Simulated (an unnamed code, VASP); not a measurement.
## MnS in VASP and in the unnamed code

```xyz
2
Lattice="0.0000 2.6122 2.6122 2.6122 0.0000 2.6122 2.6122 2.6122 0.0000" Properties=species:S:1:pos:R:3 pbc="T T T"
Mn    0.0000    0.0000    0.0000
S     2.6122    2.6122    2.6122
```

Alike in both runs: task single point; functional PBE; k mesh 14 × 14 × 14; occupations fermi-dirac, width 0.03 eV; collinear spin.

|  | VASP | unnamed code |
| --- | --- | --- |
| version | VASP 6.6.1 | unnamed code |
| potentials or method | VASP PAW PBE potentials, release 64 (Mn_pv, S), cutoff 520 eV | all-electron LAPW, non-relativistic |

|  | VASP | unnamed code | unnamed code less VASP |
| --- | --- | --- | --- |
| pressure (GPa) | -3.5 | -2.9 | +0.61 |
| net moment per atom (μB) | 2.36 | 2.36 | 0.000 |
| size of the moment on the site where the two differ most (μB) | 4.27 | 4.44 | +0.170 |

Site moments also hang on the region over which each program counts them. The unnamed code ran all-electron here, and VASP with PAW potentials.
